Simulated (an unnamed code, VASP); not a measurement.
Cr: VASP beside the unnamed code

```xyz
4
Lattice="2.5853 0.0000 0.0000 -1.2926 2.2389 0.0000 0.0000 0.0000 8.1826" Properties=species:S:1:pos:R:3 pbc="T T T"
Cr    0.0000    1.4926    3.0883
Cr    1.2926    0.7463    7.1796
Cr    1.2926    0.7463    5.0943
Cr    0.0000    1.4926    1.0030
```

Alike in both runs: functional r2SCAN; k mesh 9 × 9 × 2; occupations gaussian, width 0.1 eV; no spin polarisation.

The unnamed code relaxed the structure, and its values are those at the end. VASP's run is a single point on that final structure, the one shown.

```csv
,VASP,unnamed code
version,VASP 6.6.1,unnamed code
potentials or method,"VASP PAW PBE potentials, release 64 (Cr_sv)","scalar-relativistic, plane waves, PAW"
plane-wave cutoff (eV),770,500
valence electrons in the cell,56,56
```

The unnamed code gave:

| Property | Result |
| --- | --- |
| gap on the k mesh at the Fermi level (eV) | none |
| pressure (GPa) | 0.0 |
| rms of the force components (eV/Å) | 0.002 |

Problem. Estimate VASP's values.

Solution. gap on the k mesh at the Fermi level (eV): none; pressure (GPa): -0.6; rms of the force components (eV/Å): 0.032.

VASP's potentials were made for PBE, not for r2SCAN. A gap of «none» marks a metal or a gap that the smearing closes. With one functional, cell and mesh, what is left measures potentials, basis and numerics.

The k mesh is coarse, so the values compare programs but aren't converged.
